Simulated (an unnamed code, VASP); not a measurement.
**Ga2SnTe2 in VASP and in the unnamed code**

The input INCAR:

```
SYSTEM = Ga2SnTe2
  PREC = Accurate
  ENCUT = 600
  EDIFF = 1E-6
  ISMEAR = 0
  SIGMA = 0.1
  LREAL = .False.
  LASPH = .True.
  NELM = 60
  ALGO = Fast
  ISIF = 3
  LWAVE = .False.
  LCHARG = .False.
  GGA = PE
  IBRION = 2
  NSW = 90
  EDIFFG = -0.04
```

KPOINTS

```
regular mesh
0
Gamma
  4 4 4
  0 0 0
```

POSCAR

```
Ga2SnTe2
1.0
    5.0263094700      0.0000000000      0.0000000000
    0.0000000000      5.0263094700      0.0000000000
    0.0000000000      0.0000000000      6.0909030200
Ga Sn Te
2 1 2
Direct
    0.0000000000      0.5000000000      0.5000000000
    0.5000000000      0.0000000000      0.5000000000
    0.0000000000      0.0000000000      0.5000000000
    0.5000000000      0.5000000000      0.2942339300
    0.5000000000      0.5000000000      0.7057660700
```

Input for the unnamed code:

```yaml
crystal:
  lattice:
    - [5.02630947, 0.0, 0.0]
    - [0.0, 5.02630947, 0.0]
    - [0.0, 0.0, 6.09090302]
  atoms:
    - { symbol: Ga, position: [0.0, 0.5, 0.5] }
    - { symbol: Ga, position: [0.5, 0.0, 0.5] }
    - { symbol: Sn, position: [0.0, 0.0, 0.5] }
    - { symbol: Te, position: [0.5, 0.5, 0.29423393] }
    - { symbol: Te, position: [0.5, 0.5, 0.70576607] }
basis:
  ecutwfc: 420
kpoints:
  mp_grid: { grid: [4, 4, 4] }
hamiltonian:
  xc: pbe
scf:
  occupations: { method: gaussian, width: 0.1 }
  lower_state_search: "off"
output:
  forces: true
  stress: true
  eigenvalues: true
relax:
  adjacent_minimum: "off"
  f_tol: 0.04
  max_steps: 70
  cell: { stress_tol: 0.4 }
```

Alike in both runs: task relaxation of cell and atoms; functional PBE; k mesh 4 × 4 × 4; occupations gaussian, width 0.1 eV; no spin polarisation.

```csv
,VASP,unnamed code
version,VASP 6.6.1,unnamed code
potentials or method,"VASP PAW PBE potentials, release 64 (Ga_d, Sn_d, Te), cutoff 600 eV","scalar-relativistic, plane waves, PAW"
valence electrons in the cell,52,72
```

VASP gave:

```
gap on the k mesh at the Fermi level, each at its own relaxed structure (eV) : none
relaxed volume (Å³/atom)                                                     : 36.79
relaxed length of the cell vector where the two differ most in proportion (Å)              : 6.148
```

**Question.** What did the unnamed code give for the same quantities?

**Answer.** gap on the k mesh at the Fermi level, each at its own relaxed structure (eV): none; relaxed volume (Å³/atom): 36.68; relaxed length of the cell vector where the two differ most in proportion (Å): 6.137.

A gap of «none» marks a metal or a gap that the smearing closes. VASP's potentials hold 52 valence electrons a cell and the unnamed code's 72, so a difference there can come from the potentials and not from the codes.

Spin-orbit coupling is off throughout. Noted on VASP's run: the volume moved by over 15 %.

Time and hardware:

- unnamed code: 36 s of wall time on 1 thread of an Intel Xeon 6975P-C (Granite Rapids), started by `dft run input.yaml --threads 1 --pin off --max-ram 2560MiB --backend cpu --events-out ev --progress --plain --runs-dir out`.

Each run was timed once on a shared host, so it is rough. The unnamed code's time covers its whole relaxation, of 7 steps. The unnamed code was a development build. These times show the scale of the cost.
